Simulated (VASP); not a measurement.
# Be3Te (Pm-3n) in VASP: a series of runs

Be3Te is run at these levels: PBE; tasks: single point, relaxation of cell and atoms.

Program: VASP 6.6.1. These are calculated values, not measurements. Logs are shortened: lines on timing, memory, paths and dates and some standing lists are left out, and cuts for length are marked.

## Step 1: The cell of the first run

It takes space group Pm-3n (No. 223, cubic). The conventional cell has a = 4.845 Å, b = 4.845 Å, c = 4.845 Å, α = 90.00°, β = 90.00°, γ = 90.00°. Within 3.2 Å of Be (site symmetry -4m2) lie 10 Be at 2.42 to 2.97 Å and 4 Te at 2.71 Å. Te (site symmetry m-3) has 12 Be at 2.71 Å within 3.6 Å.

The cell was generated, and may not be a known phase.

## Step 2: Single point, PBE

File INCAR:

```
SYSTEM = Be3Te
PREC     = Accurate       ! precision mode
ENCUT    = 600            ! plane-wave cutoff, eV
EDIFF    = 1E-6           ! SCF threshold, eV
ISMEAR   = 0              ! smearing method
SIGMA    = 0.2            ! smearing width, eV
LREAL    = .FALSE.        ! projectors in reciprocal space
LASPH    = .TRUE.         ! aspherical terms in the spheres
NELM     = 120            ! most SCF steps
ALGO     = Normal         ! electronic algorithm
ISIF     = 2              ! what is computed and relaxed
LWAVE    = .FALSE.        ! write WAVECAR
LCHARG   = .TRUE.         ! write CHGCAR
GGA      = PE             ! functional
LELF     = .TRUE.         ! ELF
LVHAR    = .TRUE.       
NBANDS   = 22             ! bands
GGA_COMPAT= .FALSE.
```

File KPOINTS:

```
Automatic mesh
0
G
  4 4 4
  0 0 0
```

File POSCAR:

```
Be3Te
1.0
    4.8449528900      0.0000000000      0.0000000000
    0.0000000000      4.8449528900      0.0000000000
    0.0000000000      0.0000000000      4.8449528900
Be Te
6 2
Direct
    0.2500000000      0.0000000000      0.5000000000
    0.5000000000      0.7500000000      0.0000000000
    0.7500000000      0.0000000000      0.5000000000
    0.5000000000      0.2500000000      0.0000000000
    0.0000000000      0.5000000000      0.7500000000
    0.0000000000      0.5000000000      0.2500000000
    0.0000000000      0.0000000000      0.0000000000
    0.5000000000      0.5000000000      0.5000000000
```

Potentials or basis: VASP PAW PBE potentials, release 64 (Be, Te).

Run with:

```bash
cat potpaw_PBE.64/Be/POTCAR potpaw_PBE.64/Te/POTCAR > POTCAR
mpirun -np 1 vasp_std > vasp.out
```

OUTCAR:

```text
SYSTEM = Be3Te
   PREC = Accurate
   ENCUT = 600
   EDIFF = 1E-6
   ISMEAR = 0
   LREAL = .FALSE.
   LASPH = .TRUE.
   NELM = 120
   ISIF = 2
   GGA = PE

 ion  position               nearest neighbor table
   1  0.250  0.000  0.500-   7 2.71   8 2.71   7 2.71   8 2.71
   2  0.500  0.750  0.000-   7 2.71   8 2.71   8 2.71   7 2.71
   3  0.750  0.000  0.500-   7 2.71   8 2.71   7 2.71   8 2.71
   4  0.500  0.250  0.000-   7 2.71   8 2.71   8 2.71   7 2.71
   5  0.000  0.500  0.750-   7 2.71   8 2.71   7 2.71   8 2.71
   6  0.000  0.500  0.250-   7 2.71   8 2.71   7 2.71   8 2.71
   7  0.000  0.000  0.000-   1 2.71   2 2.71   3 2.71   4 2.71   5 2.71   6 2.71   1 2.71   3 2.71
                             5 2.71   6 2.71   2 2.71   4 2.71
   8  0.500  0.500  0.500-   1 2.71   2 2.71   3 2.71   4 2.71   5 2.71   6 2.71   2 2.71   4 2.71
                             1 2.71   3 2.71   5 2.71   6 2.71

  LATTYP: Found a simple cubic cell.
 ALAT       =     4.8449528900

  Lattice vectors:

 A1 = (   4.8449528900,   0.0000000000,   0.0000000000)
 A2 = (   0.0000000000,   4.8449528900,   0.0000000000)
 A3 = (   0.0000000000,   0.0000000000,   4.8449528900)

Analysis of symmetry for initial positions (statically):
=====================================================================
 Subroutine PRICEL returns:
 Original cell was already a primitive cell.

 Routine SETGRP: Setting up the symmetry group for a
 simple cubic supercell.

 Subroutine GETGRP returns: Found 48 space group operations
 (whereof 24 operations were pure point group operations)
 out of a pool of 48 trial point group operations.

The static configuration has the point symmetry T_h .
 The point group associated with its full space group is O_h .

Analysis of symmetry for dynamics (positions and initial velocities):
=====================================================================
 Subroutine PRICEL returns:
 Original cell was already a primitive cell.

 Routine SETGRP: Setting up the symmetry group for a
 simple cubic supercell.

 Subroutine GETGRP returns: Found 48 space group operations
 (whereof 24 operations were pure point group operations)
 out of a pool of 48 trial point group operations.

The dynamic configuration has the point symmetry T_h .
 The point group associated with its full space group is O_h .

 Subroutine INISYM returns: Found 48 space group operations
 (whereof 24 operations are pure point group operations),
 and found     1 'primitive' translations

----------------------------------------------------------------------------------------

                                     Primitive cell

  volume of cell :     113.7283

  direct lattice vectors                    reciprocal lattice vectors
     4.844952890  0.000000000  0.000000000     0.206400356  0.000000000  0.000000000
     0.000000000  4.844952890  0.000000000     0.000000000  0.206400356  0.000000000
     0.000000000  0.000000000  4.844952890     0.000000000  0.000000000  0.206400356

  length of vectors
     4.844952890  4.844952890  4.844952890     0.206400356  0.206400356  0.206400356

  position of ions in fractional coordinates (direct lattice)
     0.250000000  0.000000000  0.500000000
     0.500000000  0.750000000  0.000000000
     0.750000000  0.000000000  0.500000000
     0.500000000  0.250000000  0.000000000
     0.000000000  0.500000000  0.750000000
     0.000000000  0.500000000  0.250000000
     0.000000000  0.000000000  0.000000000
     0.500000000  0.500000000  0.500000000

  ion indices of the primitive-cell ions
   primitive index   ion index
                 1           1
                 2           2
                 3           3
                 4           4
                 5           5
                 6           6
                 7           7
                 8           8

----------------------------------------------------------------------------------------

 KPOINTS: Automatic mesh

Automatic generation of k-mesh.
 Grid dimensions read from file:
 generate k-points for:    4    4    4

 Generating k-lattice:

  Cartesian coordinates                     Fractional coordinates (reciprocal lattice)
     0.051600089  0.000000000  0.000000000     0.250000000  0.000000000  0.000000000
     0.000000000  0.051600089  0.000000000     0.000000000  0.250000000  0.000000000
     0.000000000  0.000000000  0.051600089     0.000000000  0.000000000  0.250000000

  Length of vectors
     0.051600089  0.051600089  0.051600089

  Shift w.r.t. Gamma in fractional coordinates (k-lattice)
     0.000000000  0.000000000  0.000000000

 Subroutine IBZKPT returns following result:
 ===========================================

 Found     10 irreducible k-points:

 Following reciprocal coordinates:
            Coordinates               Weight
  0.000000  0.000000  0.000000      1.000000
  0.250000  0.000000  0.000000      6.000000
  0.500000  0.000000  0.000000      3.000000
  0.250000  0.250000  0.000000     12.000000
  0.500000  0.250000  0.000000     12.000000
  0.500000  0.500000  0.000000      3.000000
  0.250000  0.250000  0.250000      8.000000
  0.500000  0.250000  0.250000     12.000000
  0.500000  0.500000  0.250000      6.000000
  0.500000  0.500000  0.500000      1.000000
   k-points           NKPTS =     10   k-points in BZ     NKDIM =     10   number of bands    NBANDS=     22
   number of dos      NEDOS =    301   number of ions     NIONS =      8
   total plane-waves  NPLWV =  64000
   dimension x,y,z NGX =    40 NGY =   40 NGZ =   40
   dimension x,y,z NGXF=    80 NGYF=   80 NGZF=   80
   ions per type =               6   2
   NGX,Y,Z   is equivalent  to a cutoff of  13.73, 13.73, 13.73 a.u.
   NGXF,Y,Z  is equivalent  to a cutoff of  27.45, 27.45, 27.45 a.u.
 SYSTEM =  Be3Te
   PREC   = accura    normal or accurate (medium, high low for compatibility)
   ISTART =      0    job   : 0-new  1-cont  2-samecut
   ICHARG =      2    charge: 1-file 2-atom 10-const
   ISPIN  =      1    spin polarized calculation?
   LNONCOLLINEAR =      F non collinear calculations
   LSORBIT =      F    spin-orbit coupling
   LASPH  =      T    aspherical Exc in radial PAW
   ENCUT  =  600.0 eV  44.10 Ry    6.64 a.u.   9.68  9.68  9.68*2*pi/ulx,y,z
   NELM   =    120;   NELMIN=  2; NELMDL= -5     # of ELM steps
   EDIFF  = 0.1E-05   stopping-criterion for ELM
   LREAL  =      F    real-space projection
   EDIFFG = 0.1E-04   stopping-criterion for IOM
   NSW    =      0    number of steps for IOM
   IBRION =     -1    ionic relax: 0-MD 1-quasi-New 2-CG
   NFREE  =      0    steps in history (QN), initial steepest desc. (CG)
   ISIF   =      2    stress and relaxation
   ISYM   =      2    0-nonsym 1-usesym 2-fastsym
   POTIM  = 0.5000    time-step for ionic-motion
   TEBEG  =    0.0;   TEEND  =   0.0 temperature during run
   PSTRESS=    0.0 pullay stress
   NELECT =      24.0000    total number of electrons
   NUPDOWN=      -1.0000    fix difference up-down
   EMIN   =  10.00;   EMAX   =-10.00  energy-range for DOS
   EFERMI =   0.00;   METHOD = LEGACY
   ISMEAR =     0;   SIGMA  =   0.20  broadening in eV -4-tet -1-fermi 0-gaus
   EFERMI_NEDOS =   21; number of points for ismear=-14 and -15
   IALGO  =     38    algorithm
   IMIX   =      4    mixing-type and parameters
     AMIX     =   0.40;   BMIX     =  1.00
     AMIX_MAG =   1.60;   BMIX_MAG =  1.00
  volume/ion in A,a.u.               =      14.22        95.93
  Fermi-wavevector in a.u.,A,eV,Ry     =   0.974666  1.841851 12.925171  0.949973
  Thomas-Fermi vector in A             =   2.105144
   LORBIT       =      0    0 simple, 1 ext, 2 COOP (PROOUT), +10 PAW based schemes
   GGA     = PE    functional components
   LHFCALC =     F    Hartree Fock is set to
   AEXX    =    0.0000 exact exchange contribution
   IVDW    =     0    specifies the selected vdW correction
   LEPSILON=     F    determine dielectric tensor
   LRPA    =     F    only Hartree local field effects (RPA)
 non-spin polarized calculation
 Gauss-broadening in eV      SIGMA  =   0.20
  energy-cutoff  :      600.00
  volume of cell :      113.73
 maximum number of plane-waves:      3840
 NGX is ok and might be reduce to    40

 number of electron      24.0000002 magnetization

 Free energy of the ion-electron system (eV)
  ---------------------------------------------------
  ext. energy  EPLUGINS =         0.00000000
  ---------------------------------------------------
  free energy    TOTEN  =       -21.81264642 eV

  energy without entropy =      -21.73596384  energy(sigma->0) =      -21.77430513

 E-fermi :   7.6357     XC(G=0): -10.1222

 val. band max:        7.5469482107   @ k =   0.2500   0.2500   0.2500
 cond. band min:       7.6573028900   @ k =   0.5000   0.0000   0.0000
 fundamental gap:      0.1103546793
 Fermi energy:         7.6356879645

 k-point     1 :       0.0000    0.0000    0.0000
  band No.  band energies     occupation
      1      -6.5587      2.00000
      2      -4.6470      2.00000
      3       0.9850      2.00000
      4       0.9850      2.00000
      5       0.9850      2.00000
      6       3.4945      2.00000
[... 14 lines left out ...]
     21      12.5431      0.00000
     22      12.5431      0.00000

 k-point     2 :       0.2500    0.0000    0.0000
  band No.  band energies     occupation
      1      -6.3083      2.00000
      2      -4.9372      2.00000
      3       0.5645      2.00000
      4       1.3073      2.00000
      5       1.3073      2.00000
      6       2.4363      2.00000
[... 14 lines left out ...]
     21      11.6954      0.00000
     22      11.7004      0.00000
[... 173 lines left out ...]
     21      12.4911      0.00000
     22      12.6894      0.00000

 k-point    10 :       0.5000    0.5000    0.5000
  band No.  band energies     occupation
      1      -5.2209      2.00000
      2      -5.2209      2.00000
      3       0.5776      2.00000
      4       0.5776      2.00000
      5       0.5776      2.00000
      6       0.5776      2.00000
[... 14 lines left out ...]
     21      11.6112      0.00000
     22      11.6112      0.00000

------------------------ aborting loop because EDIFF is reached ----------------------------------------

  FORCE on cell =-STRESS in cart. coord.  units (eV):
  Direction    XX          YY          ZZ          XY          YZ          ZX
  --------------------------------------------------------------------------------------
  -------------------------------------------------------------------------------------
  Total       -0.2446828     -0.2446828     -0.2446828     -0.0000000      0.0000000      0.0000000
  in kB       -3.4470329     -3.4470329     -3.4470329     -0.0000000      0.0000000      0.0000000
  external PRESSURE =      -3.4470329 kB  Pullay stress =       0.0000000 kB

 VOLUME and BASIS-vectors are now :
 -----------------------------------------------------------------------------
  energy-cutoff  :      600.00
  volume of cell :      113.73
      direct lattice vectors                 reciprocal lattice vectors
     4.844952890  0.000000000  0.000000000     0.206400356  0.000000000  0.000000000
     0.000000000  4.844952890  0.000000000     0.000000000  0.206400356  0.000000000
     0.000000000  0.000000000  4.844952890     0.000000000  0.000000000  0.206400356

 POSITION                                       TOTAL-FORCE (eV/Angst)
 -----------------------------------------------------------------------------------
      1.21124      0.00000      2.42248        -0.000000      0.000000      0.000000
      2.42248      3.63371      0.00000        -0.000000     -0.000000      0.000000
      3.63371      0.00000      2.42248         0.000000      0.000000     -0.000000
      2.42248      1.21124      0.00000         0.000000      0.000000     -0.000000
      0.00000      2.42248      3.63371         0.000000     -0.000000      0.000000
      0.00000      2.42248      1.21124         0.000000     -0.000000     -0.000000
      0.00000      0.00000      0.00000         0.000000     -0.000000      0.000000
      2.42248      2.42248      2.42248         0.000000     -0.000000      0.000000
 -----------------------------------------------------------------------------------
    total drift:                                0.000000      0.000000     -0.000000

  FREE ENERGIE OF THE ION-ELECTRON SYSTEM (eV)
  ---------------------------------------------------
  free  energy   TOTEN  =       -21.8126464182 eV

  energy  without entropy=      -21.7359638417  energy(sigma->0) =      -21.77430513
```

It took 38 s on 1 thread of Intel Xeon 8481C, shared host; peak memory 0.25 GiB.

What came out:

```
Free energy            : -21.8126 eV
Pressure               : -0.3 GPa
Band gap on the k mesh : zero (bands 12 and 13 overlap by 2.91 eV)
```

Caveat: spin-orbit coupling is left out, which moves the levels of the heavy elements.

[end of part 1 of 2]

The gap in the log of VASP goes by the Fermi energy; the results here count the filled bands.